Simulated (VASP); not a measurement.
# Os (Fm-3m) in VASP: relaxation of cell and atoms with PBEsol

Aim: the relaxation of cell and atoms of Os with PBEsol.

All numbers are computed with VASP 6.6.1; they aren't measurements. Logs are shortened: lines on timing, memory, paths and dates and some standing lists are left out, and cuts for length are marked.

## 1. The cell of the first run

The structure is cubic, space group Fm-3m (No. 225). Conventional cell: a = 3.821 Å, b = 3.821 Å, c = 3.821 Å, α = 90.00°, β = 90.00°, γ = 90.00°. Os (site symmetry m-3m) has 12 Os at 2.70 Å within 3.6 Å.

This isn't the form of Os at room conditions, which is hcp.

## 2. Relaxation of cell and atoms, PBEsol

INCAR reads:

```
  PREC = Accurate
  ENCUT = 600
  EDIFF = 1E-7
  ISMEAR = 1
  SIGMA = 0.1
  LREAL = False
  LASPH = True
  NELM = 120
  ALGO = Normal
  ISIF = 3
  LWAVE = False
  LCHARG = False
  GGA = PS
  IBRION = 2
  NSW = 80
  EDIFFG = -0.02
  GGA_COMPAT = False
  NELMIN = 4
```

KPOINTS reads:

```
regular mesh
0
Gamma
  5 5 5
```

POSCAR reads:

```
Os
1.0
    3.8210617397      0.0000000000      0.0000000000
    0.0000000000      3.8210617397      0.0000000000
    0.0000000000      0.0000000000      3.8210617397
Os
4
Direct
    0.0000000000      0.0000000000      0.0000000000
    0.0000000000      0.5000000000      0.5000000000
    0.5000000000      0.0000000000      0.5000000000
    0.5000000000      0.5000000000      0.0000000000
```

Potentials or basis: VASP PAW PBE potentials, release 64 (Os).

Launch:

```console
> cat potpaw_PBE.64/Os/POTCAR > POTCAR
> mpirun -np 1 vasp_std > vasp.out
```

OUTCAR:

```text
PREC = Accurate
   ENCUT = 600
   EDIFF = 1E-7
   ISMEAR = 1
   LREAL = False
   LASPH = True
   NELM = 120
   ISIF = 3
   GGA = PS
   IBRION = 2
   NSW = 80
   EDIFFG = -0.02
   NELMIN = 4

 ion  position               nearest neighbor table
   1  0.000  0.000  0.000-   2 2.70   3 2.70   4 2.70   2 2.70   3 2.70   2 2.70   4 2.70   2 2.70
                             3 2.70   4 2.70   3 2.70   4 2.70
   2  0.000  0.500  0.500-   1 2.70   3 2.70   4 2.70   1 2.70   4 2.70   1 2.70   3 2.70   1 2.70
                             3 2.70   4 2.70   4 2.70   3 2.70
   3  0.500  0.000  0.500-   1 2.70   2 2.70   4 2.70   1 2.70   4 2.70   2 2.70   4 2.70   4 2.70
                             1 2.70   2 2.70   1 2.70   2 2.70
   4  0.500  0.500  0.000-   1 2.70   2 2.70   3 2.70   2 2.70   3 2.70   1 2.70   3 2.70   3 2.70
                             1 2.70   2 2.70   2 2.70   1 2.70

  LATTYP: Found a simple cubic cell.
 ALAT       =     3.8210617397

  Lattice vectors:

 A1 = (   3.8210617397,   0.0000000000,   0.0000000000)
 A2 = (   0.0000000000,   3.8210617397,   0.0000000000)
 A3 = (   0.0000000000,   0.0000000000,   3.8210617397)

Analysis of symmetry for initial positions (statically):
=====================================================================
 Subroutine PRICEL returns following result:

  LATTYP: Found a face centered cubic cell.
 ALAT       =     3.8210617397

  Lattice vectors:

 A1 = (   1.9105308698,  -1.9105308698,   0.0000000000)
 A2 = (   1.9105308698,   0.0000000000,   1.9105308698)
 A3 = (   0.0000000000,  -1.9105308698,   1.9105308698)

   4 primitive cells build up your supercell.

 Routine SETGRP: Setting up the symmetry group for a
 simple cubic supercell.

 Subroutine GETGRP returns: Found 48 space group operations
 (whereof 48 operations were pure point group operations)
 out of a pool of 48 trial point group operations.

The static configuration has the point symmetry O_h .

Analysis of symmetry for dynamics (positions and initial velocities):
=====================================================================
 Subroutine PRICEL returns following result:

  LATTYP: Found a face centered cubic cell.
 ALAT       =     3.8210617397

  Lattice vectors:

 A1 = (   1.9105308698,  -1.9105308698,   0.0000000000)
 A2 = (   1.9105308698,   0.0000000000,   1.9105308698)
 A3 = (   0.0000000000,  -1.9105308698,   1.9105308698)

   4 primitive cells build up your supercell.

 Routine SETGRP: Setting up the symmetry group for a
 simple cubic supercell.

 Subroutine GETGRP returns: Found 48 space group operations
 (whereof 48 operations were pure point group operations)
 out of a pool of 48 trial point group operations.

The dynamic configuration has the point symmetry O_h .

 Subroutine INISYM returns: Found 48 space group operations
 (whereof 48 operations are pure point group operations),
 and found     4 'primitive' translations

----------------------------------------------------------------------------------------

                                     Primitive cell

  volume of cell :      13.9474

  direct lattice vectors                    reciprocal lattice vectors
     1.910530870 -1.910530870  0.000000000     0.261707365 -0.261707365 -0.261707365
     1.910530870  0.000000000  1.910530870     0.261707365  0.261707365  0.261707365
     0.000000000 -1.910530870  1.910530870    -0.261707365 -0.261707365  0.261707365

  length of vectors
     2.701898667  2.701898667  2.701898667     0.453290453  0.453290453  0.453290453

  position of ions in fractional coordinates (direct lattice)
     0.000000000  0.000000000  0.000000000

  ion indices of the primitive-cell ions
   primitive index   ion index
                 1           1

----------------------------------------------------------------------------------------

 KPOINTS: regular mesh

Automatic generation of k-mesh.
 Grid dimensions read from file:
 generate k-points for:    5    5    5

 Generating k-lattice:

  Cartesian coordinates                     Fractional coordinates (reciprocal lattice)
     0.052341473  0.000000000  0.000000000     0.200000000  0.000000000  0.000000000
     0.000000000  0.052341473  0.000000000     0.000000000  0.200000000  0.000000000
     0.000000000  0.000000000  0.052341473     0.000000000  0.000000000  0.200000000

  Length of vectors
     0.052341473  0.052341473  0.052341473

  Shift w.r.t. Gamma in fractional coordinates (k-lattice)
     0.000000000  0.000000000  0.000000000

 Subroutine IBZKPT returns following result:
 ===========================================

 Found     10 irreducible k-points:

 Following reciprocal coordinates:
            Coordinates               Weight
  0.000000  0.000000  0.000000      1.000000
  0.200000  0.000000  0.000000      6.000000
  0.400000  0.000000  0.000000      6.000000
  0.200000  0.200000  0.000000     12.000000
  0.400000  0.200000  0.000000     24.000000
  0.400000  0.400000  0.000000     12.000000
  0.200000  0.200000  0.200000      8.000000
  0.400000  0.200000  0.200000     24.000000
  0.400000  0.400000  0.200000     24.000000
  0.400000  0.400000  0.400000      8.000000
   k-points           NKPTS =     10   k-points in BZ     NKDIM =     10   number of bands    NBANDS=     20
   number of dos      NEDOS =    301   number of ions     NIONS =      4
   total plane-waves  NPLWV =  32768
   dimension x,y,z NGX =    32 NGY =   32 NGZ =   32
   dimension x,y,z NGXF=    64 NGYF=   64 NGZF=   64
   ions per type =               4
   NGX,Y,Z   is equivalent  to a cutoff of  13.92, 13.92, 13.92 a.u.
   NGXF,Y,Z  is equivalent  to a cutoff of  27.84, 27.84, 27.84 a.u.
 SYSTEM =  unknown system
   PREC   = accura    normal or accurate (medium, high low for compatibility)
   ISTART =      0    job   : 0-new  1-cont  2-samecut
   ICHARG =      2    charge: 1-file 2-atom 10-const
   ISPIN  =      1    spin polarized calculation?
   LNONCOLLINEAR =      F non collinear calculations
   LSORBIT =      F    spin-orbit coupling
   LASPH  =      T    aspherical Exc in radial PAW
   ENCUT  =  600.0 eV  44.10 Ry    6.64 a.u.   7.63  7.63  7.63*2*pi/ulx,y,z
   NELM   =    120;   NELMIN=  4; NELMDL= -5     # of ELM steps
   EDIFF  = 0.1E-06   stopping-criterion for ELM
   LREAL  =      F    real-space projection
   EDIFFG = -.2E-01   stopping-criterion for IOM
   NSW    =     80    number of steps for IOM
   IBRION =      2    ionic relax: 0-MD 1-quasi-New 2-CG
   NFREE  =      1    steps in history (QN), initial steepest desc. (CG)
   ISIF   =      3    stress and relaxation
   ISYM   =      2    0-nonsym 1-usesym 2-fastsym
   POTIM  = 0.5000    time-step for ionic-motion
   TEBEG  =    0.0;   TEEND  =   0.0 temperature during run
   PSTRESS=    0.0 pullay stress
   NELECT =      32.0000    total number of electrons
   NUPDOWN=      -1.0000    fix difference up-down
   EMIN   =  10.00;   EMAX   =-10.00  energy-range for DOS
   EFERMI =   0.00;   METHOD = LEGACY
   ISMEAR =     1;   SIGMA  =   0.10  broadening in eV -4-tet -1-fermi 0-gaus
   EFERMI_NEDOS =   21; number of points for ismear=-14 and -15
   IALGO  =     38    algorithm
   IMIX   =      4    mixing-type and parameters
     AMIX     =   0.40;   BMIX     =  1.00
     AMIX_MAG =   1.60;   BMIX_MAG =  1.00
  volume/ion in A,a.u.               =      13.95        94.12
  Fermi-wavevector in a.u.,A,eV,Ry     =   1.360215  2.570433 25.173279  1.850184
  Thomas-Fermi vector in A             =   2.486896
   LORBIT       =      0    0 simple, 1 ext, 2 COOP (PROOUT), +10 PAW based schemes
   GGA     = PS    functional components
   LHFCALC =     F    Hartree Fock is set to
   AEXX    =    0.0000 exact exchange contribution
   IVDW    =     0    specifies the selected vdW correction
   LEPSILON=     F    determine dielectric tensor
   LRPA    =     F    only Hartree local field effects (RPA)
 conjugate gradient relaxation of ions
 non-spin polarized calculation
 Methfessel and Paxton  Order N= 1 SIGMA  =   0.10
  energy-cutoff  :      600.00
  volume of cell :       55.79
 maximum number of plane-waves:      1876
 NGX is ok and might be reduce to    32

--------------------------------------- Ionic step        1  -------------------------------------------

 number of electron      32.0000002 magnetization

 Free energy of the ion-electron system (eV)
  ---------------------------------------------------
  ext. energy  EPLUGINS =         0.00000000
  ---------------------------------------------------
  free energy    TOTEN  =       -48.22712934 eV

  energy without entropy =      -48.22111250  energy(sigma->0) =      -48.22512372

------------------------ aborting loop because EDIFF is reached ----------------------------------------

  FORCE on cell =-STRESS in cart. coord.  units (eV):
  Direction    XX          YY          ZZ          XY          YZ          ZX
  --------------------------------------------------------------------------------------
  -------------------------------------------------------------------------------------
  Total        0.3871281      0.3871281      0.3871281      0.0000000      0.0000000     -0.0000000
  in kB       11.1176528     11.1176528     11.1176528      0.0000000      0.0000000     -0.0000000
  external PRESSURE =      11.1176528 kB  Pullay stress =       0.0000000 kB

 VOLUME and BASIS-vectors are now :
 -----------------------------------------------------------------------------
  energy-cutoff  :      600.00
  volume of cell :       55.79
      direct lattice vectors                 reciprocal lattice vectors
     3.821061740  0.000000000  0.000000000     0.261707365  0.000000000  0.000000000
     0.000000000  3.821061740  0.000000000     0.000000000  0.261707365  0.000000000
     0.000000000  0.000000000  3.821061740     0.000000000  0.000000000  0.261707365
[... 39 lines left out ...]
 POSITION                                       TOTAL-FORCE (eV/Angst)
 -----------------------------------------------------------------------------------
      3.83890      3.83890      3.83890         0.000000     -0.000000      0.000000
      3.83890      1.91945      1.91945        -0.000000      0.000000     -0.000000
      1.91945      0.00000      1.91945        -0.000000      0.000000     -0.000000
      1.91945      1.91945     -0.00000         0.000000     -0.000000      0.000000
 -----------------------------------------------------------------------------------
    total drift:                                0.000000     -0.000000     -0.000000

  FREE ENERGIE OF THE ION-ELECTRON SYSTEM (eV)
  ---------------------------------------------------
  free  energy   TOTEN  =       -48.2177851388 eV

  energy  without entropy=      -48.2114693668  energy(sigma->0) =      -48.21567988

--------------------------------------- Ionic step        3  -------------------------------------------

 number of electron      32.0000002 magnetization

 Free energy of the ion-electron system (eV)
  ---------------------------------------------------
  ext. energy  EPLUGINS =         0.00000000
  ---------------------------------------------------
  free energy    TOTEN  =       -48.22761052 eV

  energy without entropy =      -48.22153716  energy(sigma->0) =      -48.22558607

 E-fermi :   9.2359     XC(G=0): -14.1547

 val. band max:        9.1716470693   @ k =   0.2000   0.2000   0.2000
 cond. band min:       9.2361417055   @ k =   0.4000   0.2000   0.2000
 fundamental gap:      0.0644946362
 Fermi energy:         9.2359156192

 k-point     1 :       0.0000    0.0000    0.0000
  band No.  band energies     occupation
      1      -1.6880      2.00000
      2       1.5645      2.00000
      3       1.5645      2.00000
      4       1.5645      2.00000
      5       2.2657      2.00000
      6       2.2657      2.00000
[... 12 lines left out ...]
     19      12.3592      0.00000
     20      12.3592      0.00000
[... 227 lines left out ...]
 POSITION                                       TOTAL-FORCE (eV/Angst)
 -----------------------------------------------------------------------------------
      0.00000      0.00000      0.00000         0.000000      0.000000      0.000000
      0.00000      1.91215      1.91215        -0.000000      0.000000      0.000000
      1.91215      0.00000      1.91215        -0.000000     -0.000000     -0.000000
      1.91215      1.91215     -0.00000         0.000000     -0.000000     -0.000000
 -----------------------------------------------------------------------------------
    total drift:                                0.000000     -0.000000     -0.000000

  FREE ENERGIE OF THE ION-ELECTRON SYSTEM (eV)
  ---------------------------------------------------
  free  energy   TOTEN  =       -48.2276105180 eV

  energy  without entropy=      -48.2215371637  energy(sigma->0) =      -48.22558607

 reached required accuracy - stopping structural energy minimisation
```

It took 36 s on 1 thread of Intel Xeon 8481C, shared host; peak memory 0.18 GiB.

What came out:

| Item | Value |
| --- | --- |
| Free energy | -48.2276 eV |
| Relaxed volume | 13.98 Å³/atom |
| Relaxed cell | a = 3.824 Å, b = 3.824 Å, c = 3.824 Å, α = 90.00°, β = 90.00°, γ = 90.00° |
| Space group after relaxing (to 0.1 Å) | Fm-3m (No. 225) |
| Energy gained by relaxing | 0.1 meV/atom |
| Ionic steps | 3 |
| Pressure after relaxing | 0.0 GPa |
| Band gap on the k mesh | zero (bands 16 and 17 overlap by 3.30 eV) |

The path:
| step | energy change (eV) | largest force (eV/Å) | pressure (GPa) | volume (Å³) |
| --- | --- | --- | --- | --- |
| 1 | 0.0000 | 0.0000 | 1.11 | 55.79 |
| 2 | 0.0093 | 0.0000 | -4.82 | 56.57 |
| 3 | -0.0005 | 0.0000 | 0.01 | 55.93 |

Final structure:
```
Os
1.0
     3.82429    0.00000    0.00000
     0.00000    3.82429    0.00000
     0.00000    0.00000    3.82429
Os
4
Direct
  0.00000 0.00000 0.00000
  0.00000 0.50000 0.50000
  0.50000 0.00000 0.50000
  0.50000 0.50000 0.00000
```

Caveat: the PAW data sets were made with another functional, which shifts forces and pressure a little; spin-orbit coupling is left out, which moves the levels of the heavy elements.

The gap in the log of VASP goes by the Fermi energy; the results here count the filled bands.